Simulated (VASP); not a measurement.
# CoSn (P6/mmm) in VASP: a series of runs

Runs on CoSn. Level: PBE. Tasks: single point.

All numbers are computed with VASP 6.6.1; they aren't measurements. Logs are shortened: lines on timing, memory, paths and dates and some standing lists are left out, and cuts for length are marked.

**1. The cell of the first run**

The structure is hexagonal, space group P6/mmm (No. 191). Conventional cell: a = 5.224 Å, b = 5.224 Å, c = 4.174 Å, α = 90.00°, β = 90.00°, γ = 120.00°. Co (site symmetry mmm) has 6 Sn at 2.57 to 2.61 Å and 4 Co at 2.61 Å within 3.4 Å. Within 3.4 Å of Sn (site symmetry -6m2) lie 6 Co at 2.57 Å and 3 Sn at 3.02 Å. Within 3.4 Å of Sn (site symmetry 6/mmm) lie 6 Co at 2.61 Å.

**2. Single point, PBE (16.44 Å³/atom)**

Input file INCAR:

```
SYSTEM = CoSn
  ALGO = Fast
  EDIFF = 1E-7
  ENCUT = 520
  GGA = PE
  ISIF = 2
  ISMEAR = 0
  LASPH = .True.
  LCHARG = .False.
  LREAL = .False.
  LWAVE = .False.
  NBANDS = 44
  NELM = 60
  PREC = Accurate
  SIGMA = 0.05
```

Input file KPOINTS:

```
k-points
0
Gamma
  10 10 10
  0 0 0
```

Input file POSCAR:

```
CoSn
1.0
    5.2241265767      0.0000000000      0.0000000000
   -2.6120632883      4.5242263280      0.0000000000
    0.0000000000      0.0000000000      4.1740149153
Co Sn
3 3
Direct
    0.0000000000      0.5000000000      0.0000000000
    0.5000000000      0.5000000000      0.0000000000
    0.5000000000      0.0000000000      0.0000000000
    0.6666666667      0.3333333333      0.5000000000
    0.3333333333      0.6666666667      0.5000000000
    0.0000000000      0.0000000000      0.0000000000
```

Potentials or basis: VASP PAW PBE potentials, release 64 (Co, Sn_d).

On the command line:

```sh
$ cat potpaw_PBE.64/Co/POTCAR potpaw_PBE.64/Sn_d/POTCAR > POTCAR
$ mpirun -np 1 vasp_std > vasp.out
```

OUTCAR:

```text
SYSTEM = CoSn
   EDIFF = 1E-7
   ENCUT = 520
   GGA = PE
   ISIF = 2
   ISMEAR = 0
   LASPH = .True.
   LREAL = .False.
   NELM = 60
   PREC = Accurate

 ion  position               nearest neighbor table
   1  0.000  0.500  0.000-   4 2.57   5 2.57   4 2.57   5 2.57   6 2.61   6 2.61   2 2.61   2 2.61
                             3 2.61   3 2.61
   2  0.500  0.500  0.000-   4 2.57   5 2.57   4 2.57   5 2.57   3 2.61   3 2.61   1 2.61   1 2.61
                             6 2.61   6 2.61
   3  0.500  0.000  0.000-   4 2.57   5 2.57   4 2.57   5 2.57   2 2.61   2 2.61   6 2.61   6 2.61
                             1 2.61   1 2.61
   4  0.667  0.333  0.500-   3 2.57   3 2.57   1 2.57   1 2.57   2 2.57   2 2.57   5 3.02   5 3.02
                             5 3.02   6 3.67   6 3.67   6 3.67   6 3.67   6 3.67   6 3.67
   5  0.333  0.667  0.500-   3 2.57   3 2.57   1 2.57   1 2.57   2 2.57   2 2.57   4 3.02   4 3.02
                             4 3.02   6 3.67   6 3.67   6 3.67   6 3.67   6 3.67   6 3.67
   6  0.000  0.000  0.000-   1 2.61   1 2.61   3 2.61   3 2.61   2 2.61   2 2.61   5 3.67   4 3.67
                             5 3.67   4 3.67   4 3.67   4 3.67   5 3.67   5 3.67   4 3.67   5 3.67

  LATTYP: Found a hexagonal cell.
 ALAT       =     5.2241265767
 C/A-ratio  =     0.7989880900

  Lattice vectors:

 A1 = (   5.2241265767,   0.0000000000,   0.0000000000)
 A2 = (  -2.6120632883,   4.5242263280,   0.0000000000)
 A3 = (   0.0000000000,   0.0000000000,   4.1740149153)

Analysis of symmetry for initial positions (statically):
=====================================================================
 Subroutine PRICEL returns:
 Original cell was already a primitive cell.

 Routine SETGRP: Setting up the symmetry group for a
 hexagonal supercell.

 Subroutine GETGRP returns: Found 24 space group operations
 (whereof 24 operations were pure point group operations)
 out of a pool of 24 trial point group operations.

The static configuration has the point symmetry D_6h.

Analysis of symmetry for dynamics (positions and initial velocities):
=====================================================================
 Subroutine PRICEL returns:
 Original cell was already a primitive cell.

 Routine SETGRP: Setting up the symmetry group for a
 hexagonal supercell.

 Subroutine GETGRP returns: Found 24 space group operations
 (whereof 24 operations were pure point group operations)
 out of a pool of 24 trial point group operations.

The dynamic configuration has the point symmetry D_6h.

[... 111 lines left out ...]
   NFREE  =      0    steps in history (QN), initial steepest desc. (CG)
   ISIF   =      2    stress and relaxation
   ISYM   =      2    0-nonsym 1-usesym 2-fastsym
   POTIM  = 0.5000    time-step for ionic-motion
   TEBEG  =    0.0;   TEEND  =   0.0 temperature during run
   PSTRESS=    0.0 pullay stress
   NELECT =      69.0000    total number of electrons
   NUPDOWN=      -1.0000    fix difference up-down
   EMIN   =  10.00;   EMAX   =-10.00  energy-range for DOS
   EFERMI =   0.00;   METHOD = LEGACY
   ISMEAR =     0;   SIGMA  =   0.05  broadening in eV -4-tet -1-fermi 0-gaus
   EFERMI_NEDOS =   21; number of points for ismear=-14 and -15
   IALGO  =     68    algorithm
   IMIX   =      4    mixing-type and parameters
     AMIX     =   0.40;   BMIX     =  1.00
     AMIX_MAG =   1.60;   BMIX_MAG =  1.00
  volume/ion in A,a.u.               =      16.44       110.96
  Fermi-wavevector in a.u.,A,eV,Ry     =   1.453184  2.746119 28.732007  2.111743
  Thomas-Fermi vector in A             =   2.570480
   LORBIT       =      0    0 simple, 1 ext, 2 COOP (PROOUT), +10 PAW based schemes
   GGA     = PE    functional components
   LHFCALC =     F    Hartree Fock is set to
   AEXX    =    0.0000 exact exchange contribution
   IVDW    =     0    specifies the selected vdW correction
   LEPSILON=     F    determine dielectric tensor
   LRPA    =     F    only Hartree local field effects (RPA)
 non-spin polarized calculation
 RMM-DIIS sequential band-by-band and
 Gauss-broadening in eV      SIGMA  =   0.05
  energy-cutoff  :      520.00
  volume of cell :       98.65
 maximum number of plane-waves:      2680
 NGX is ok and might be reduce to    40
   NGX = 19   NGY = 19   NGZ = 15

 number of electron      68.9999997 magnetization

 Free energy of the ion-electron system (eV)
  ---------------------------------------------------
  ext. energy  EPLUGINS =         0.00000000
  ---------------------------------------------------
  free energy    TOTEN  =       -33.18239616 eV

  energy without entropy =      -33.18083641  energy(sigma->0) =      -33.18161628

 E-fermi :  10.3206     XC(G=0): -11.9207

 val. band max:       10.3157775847   @ k =   0.2000   0.2000   0.3000
 cond. band min:      10.3229396368   @ k =   0.0000   0.0000   0.4000
 fundamental gap:      0.0071620520
 Fermi energy:        10.3205638529

 k-point     1 :       0.0000    0.0000    0.0000
  band No.  band energies     occupation
      1     -11.1962      2.00000
      2     -11.0847      2.00000
      3     -11.0847      2.00000
      4     -11.0805      2.00000
      5     -11.0805      2.00000
      6     -10.9885      2.00000
[... 1117 lines left out ...]
     43      15.5136      0.00000
     44      16.8452      0.00000

 [... further k-points ...]

------------------------ aborting loop because EDIFF is reached ----------------------------------------

  FORCE on cell =-STRESS in cart. coord.  units (eV):
  Direction    XX          YY          ZZ          XY          YZ          ZX
  --------------------------------------------------------------------------------------
  -------------------------------------------------------------------------------------
  Total        3.5260261      3.5260261      3.4613194      0.0000000      0.0000000      0.0000000
  in kB       57.2643178     57.2643178     56.2134513      0.0000000      0.0000000      0.0000000
  external PRESSURE =      56.9140290 kB  Pullay stress =       0.0000000 kB

 VOLUME and BASIS-vectors are now :
 -----------------------------------------------------------------------------
  energy-cutoff  :      520.00
  volume of cell :       98.65
      direct lattice vectors                 reciprocal lattice vectors
     5.224126577  0.000000000  0.000000000     0.191419558  0.110516133  0.000000000
    -2.612063288  4.524226328  0.000000000     0.000000000  0.221032267  0.000000000
     0.000000000  0.000000000  4.174014915     0.000000000  0.000000000  0.239577486

 POSITION                                       TOTAL-FORCE (eV/Angst)
 -----------------------------------------------------------------------------------
     -1.30603      2.26211      0.00000        -0.000000     -0.000000      0.000000
      1.30603      2.26211      0.00000         0.000000     -0.000000      0.000000
      2.61206      0.00000      0.00000        -0.000000     -0.000000      0.000000
      2.61206      1.50808      2.08701        -0.000000     -0.000000      0.000000
     -0.00000      3.01615      2.08701         0.000000      0.000000     -0.000000
      0.00000      0.00000      0.00000        -0.000000     -0.000000      0.000000
 -----------------------------------------------------------------------------------
    total drift:                               -0.000000      0.000000     -0.000000

  FREE ENERGIE OF THE ION-ELECTRON SYSTEM (eV)
  ---------------------------------------------------
  free  energy   TOTEN  =       -33.1823961575 eV

  energy  without entropy=      -33.1808364082  energy(sigma->0) =      -33.18161628
```

OSZICAR:

```text
N       E                     dE             d eps       ncg     rms          rms(c)
DAV:   1     0.696053041968E+03    0.69605E+03   -0.31332E+04  7460   0.252E+03
DAV:   2     0.740104722760E+02   -0.62204E+03   -0.60335E+03  7392   0.608E+02
DAV:   3    -0.301624040820E+02   -0.10417E+03   -0.10116E+03  7548   0.225E+02
DAV:   4    -0.355603943592E+02   -0.53980E+01   -0.53569E+01  8396   0.575E+01
DAV:   5    -0.357238317001E+02   -0.16344E+00   -0.16337E+00 10012   0.912E+00    0.147E+01
RMM:   6    -0.367591127359E+02   -0.10353E+01   -0.24923E+01  7931   0.339E+01    0.139E+01
RMM:   7    -0.334802946873E+02    0.32788E+01   -0.76502E+00  8037   0.207E+01    0.489E+00
RMM:   8    -0.331754804803E+02    0.30481E+00   -0.85615E-01  8458   0.543E+00    0.709E-01
RMM:   9    -0.331813221500E+02   -0.58417E-02   -0.15960E-01 10261   0.225E+00    0.321E-01
RMM:  10    -0.331820343279E+02   -0.71218E-03   -0.32076E-02 11348   0.101E+00    0.181E-01
RMM:  11    -0.331821742142E+02   -0.13989E-03   -0.67166E-03 11128   0.563E-01    0.104E-01
RMM:  12    -0.331823535924E+02   -0.17938E-03   -0.22990E-03 12899   0.236E-01    0.406E-02
RMM:  13    -0.331823895991E+02   -0.36007E-04   -0.38567E-04 12957   0.897E-02    0.216E-02
RMM:  14    -0.331823928717E+02   -0.32726E-05   -0.79232E-05 11616   0.485E-02    0.886E-03
RMM:  15    -0.331823959241E+02   -0.30524E-05   -0.28660E-05 13192   0.240E-02    0.348E-03
RMM:  16    -0.331823961111E+02   -0.18698E-06   -0.53584E-06 10188   0.117E-02    0.229E-03
RMM:  17    -0.331823961264E+02   -0.15276E-07   -0.19809E-06  9825   0.668E-03    0.929E-04
RMM:  18    -0.331823961575E+02   -0.31097E-07   -0.62300E-07  6662   0.384E-03
   1 F= -.33182396E+02 E0= -.33181616E+02  d E =-.155975E-02
```

stdout:

```text
POSCAR found type information on POSCAR CoSn
 POSCAR found :  2 types and       6 ions
 scaLAPACK will be used
 LDA part: xc-table for (Slater+PW92), standard interpolation
 POSCAR, INCAR and KPOINTS ok, starting setup
 FFT: planning ... GRIDC
 FFT: planning ... GRID_SOFT
 FFT: planning ... GRID
 WAVECAR not read
 entering main loop
 num prob  num prob  num prob  num prob  num prob  num prob  num prob  num prob  num prob  num prob  num prob RMM:  18    -0.331823961575E+02   -0.31097E-07   -0.62300E-07  6662   0.384E-03
```

Run time: 3.4 min. Hardware: 1 thread of Intel Xeon 6975P-C (Granite Rapids), shared host; peak memory 0.42 GiB.

Results:

```yaml
Free_energy: -33.1824 eV
Pressure: 5.7 GPa
Band_gap_on_the_k_mesh: zero (an odd number of electrons rules out a gap without spin polarisation)
```

Stress tensor (GPa, compression positive):
```
5.73 0.00 0.00
0.00 5.73 0.00
0.00 0.00 5.62
```

Levels at points of the mesh, in eV from the Fermi level:
```csv
k point,band 31,band 32,band 33,band 34,band 35,band 36,band 37,band 38
"(0.00, 0.00, 0.00)",-0.44,-0.44,-0.41,-0.41,0.55,0.69,1.44,1.44
"(0.50, 0.00, 0.00)",-0.65,-0.42,-0.42,0.76,1.05,1.77,1.85,2.67
"(0.00, 0.00, 0.50)",-0.95,-0.52,-0.50,-0.50,-0.39,-0.39,-0.15,0.55
"(0.50, 0.00, 0.50)",-0.97,-0.70,-0.50,-0.44,-0.40,-0.11,0.45,1.32
```

Caveat: the cell stands under pressure; spin-orbit coupling is left out, which moves the levels of the heavy elements; the run has no spin polarisation.

**3. Single point, PBE (16.78 Å³/atom)**

This run uses another cell than the first one, of 16.78 Å³/atom.

Input file INCAR:

```
SYSTEM = CoSn
PREC = Accurate
ENCUT = 520
EDIFF = 1E-7
ISMEAR = 0
SIGMA = 0.05
LREAL = .False.
LASPH = .True.
NELM = 60
ALGO = Fast
ISIF = 2
LWAVE = .False.
LCHARG = .False.
GGA = PE
NBANDS = 44
```

Input file KPOINTS:

```
regular mesh
0
Gamma
  10 10 10
  0 0 0
```

POSCAR, as its differences from that of step 2:

```diff
@@ -2,5 +2,5 @@
 1.0
-    5.2241265767      0.0000000000      0.0000000000
-   -2.6120632883      4.5242263280      0.0000000000
-    0.0000000000      0.0000000000      4.1740149153
+    5.2601561744      0.0000000000      0.0000000000
+   -2.6300780872      4.5554288749      0.0000000000
+    0.0000000000      0.0000000000      4.2028021347
 Co Sn
```

Potentials or basis: VASP PAW PBE potentials, release 64 (Co, Sn_d).

On the command line:

```sh
$ cat potpaw_PBE.64/Co/POTCAR potpaw_PBE.64/Sn_d/POTCAR > POTCAR
$ mpirun -np 1 vasp_std > vasp.out
```

OUTCAR:

```text
SYSTEM = CoSn
   PREC = Accurate
   ENCUT = 520
   EDIFF = 1E-7
   ISMEAR = 0
   LREAL = .False.
   LASPH = .True.
   NELM = 60
   ISIF = 2
   GGA = PE

 ion  position               nearest neighbor table
   1  0.000  0.500  0.000-   4 2.59   5 2.59   4 2.59   5 2.59   3 2.63   6 2.63   6 2.63   3 2.63
                             2 2.63   2 2.63
   2  0.500  0.500  0.000-   4 2.59   5 2.59   4 2.59   5 2.59   3 2.63   6 2.63   3 2.63   6 2.63
                             1 2.63   1 2.63
   3  0.500  0.000  0.000-   4 2.59   5 2.59   4 2.59   5 2.59   1 2.63   2 2.63   2 2.63   1 2.63
                             6 2.63   6 2.63
   4  0.667  0.333  0.500-   3 2.59   3 2.59   1 2.59   1 2.59   2 2.59   2 2.59   5 3.04   5 3.04
                             5 3.04   6 3.69   6 3.69   6 3.69   6 3.69   6 3.69   6 3.69
   5  0.333  0.667  0.500-   3 2.59   3 2.59   1 2.59   1 2.59   2 2.59   2 2.59   4 3.04   4 3.04
                             4 3.04   6 3.69   6 3.69   6 3.69   6 3.69   6 3.69   6 3.69
   6  0.000  0.000  0.000-   1 2.63   2 2.63   1 2.63   2 2.63   3 2.63   3 2.63   5 3.69   4 3.69
                             5 3.69   4 3.69   4 3.69   4 3.69   5 3.69   5 3.69   4 3.69   5 3.69

  LATTYP: Found a hexagonal cell.
 ALAT       =     5.2601561744
 C/A-ratio  =     0.7989880900

  Lattice vectors:
[... 196 lines left out ...]
 k-point     1 :       0.0000    0.0000    0.0000
  band No.  band energies     occupation
      1     -11.4805      2.00000
      2     -11.3666      2.00000
      3     -11.3666      2.00000
      4     -11.3586      2.00000
      5     -11.3586      2.00000
      6     -11.2591      2.00000
[... 1117 lines left out ...]
     43      15.1272      0.00000
     44      16.4395      0.00000

 [... further k-points ...]

------------------------ aborting loop because EDIFF is reached ----------------------------------------

  FORCE on cell =-STRESS in cart. coord.  units (eV):
  Direction    XX          YY          ZZ          XY          YZ          ZX
  --------------------------------------------------------------------------------------
  -------------------------------------------------------------------------------------
  Total        1.6921964      1.6921964      1.6244501      0.0000000      0.0000000      0.0000000
  in kB       26.9212043     26.9212043     25.8434274      0.0000000      0.0000000      0.0000000
  external PRESSURE =      26.5619453 kB  Pullay stress =       0.0000000 kB

 VOLUME and BASIS-vectors are now :
 -----------------------------------------------------------------------------
  energy-cutoff  :      520.00
  volume of cell :      100.71
      direct lattice vectors                 reciprocal lattice vectors
     5.260156174  0.000000000  0.000000000     0.190108424  0.109759150  0.000000000
    -2.630078087  4.555428875  0.000000000     0.000000000  0.219518299  0.000000000
     0.000000000  0.000000000  4.202802135     0.000000000  0.000000000  0.237936493

 POSITION                                       TOTAL-FORCE (eV/Angst)
 -----------------------------------------------------------------------------------
     -1.31504      2.27771      0.00000         0.000000     -0.000000      0.000000
      1.31504      2.27771      0.00000         0.000000     -0.000000      0.000000
      2.63008      0.00000      0.00000         0.000000     -0.000000      0.000000
      2.63008      1.51848      2.10140         0.000000     -0.000000      0.000000
     -0.00000      3.03695      2.10140        -0.000000      0.000000     -0.000000
      0.00000      0.00000      0.00000         0.000000     -0.000000      0.000000
 -----------------------------------------------------------------------------------
    total drift:                               -0.000000      0.000000     -0.000000

  FREE ENERGIE OF THE ION-ELECTRON SYSTEM (eV)
  ---------------------------------------------------
  free  energy   TOTEN  =       -33.2360011057 eV

  energy  without entropy=      -33.2343599783  energy(sigma->0) =      -33.23518054
```

stdout:

```text
POSCAR found type information on POSCAR CoSn
 POSCAR found :  2 types and       6 ions
 scaLAPACK will be used
 LDA part: xc-table for (Slater+PW92), standard interpolation
 POSCAR, INCAR and KPOINTS ok, starting setup
 FFT: planning ... GRIDC
 FFT: planning ... GRID_SOFT
 FFT: planning ... GRID
 WAVECAR not read
 entering main loop
WARNING in EDDRMM: call to ZHEGV failed, returncode =   8  4     42
 num prob  num prob  num prob  num prob  num prob  num prob  num prob  num prob  num prob  num prob  num prob  num prob  num prob  num prob  num prob  num prob  num prob  num prob  num prob  num prob  num prob  num prob  num prob  num prob  num prob  num prob RMM:  18    -0.332360011057E+02   -0.31633E-07   -0.53154E-07  5985   0.362E-03
```

It took 3.4 min on 1 thread of Intel Xeon 6975P-C (Granite Rapids), shared host; peak memory 0.42 GiB.

What came out:

| Quantity | Value |
| --- | --- |
| Free energy | -33.2360 eV |
| Pressure | 2.7 GPa |
| Band gap on the k mesh | zero (an odd number of electrons rules out a gap without spin polarisation) |

Stress tensor (GPa, compression positive):
```
2.69 0.00 0.00
0.00 2.69 0.00
0.00 0.00 2.58
```

Caveat: spin-orbit coupling is left out, which moves the levels of the heavy elements; the run has no spin polarisation. Spin polarisation is off, so any magnetic state and its effect on volume and gap are missing.

(Continued in part 2 of 2.)

The gap in the log of VASP goes by the Fermi energy; the results here count the filled bands.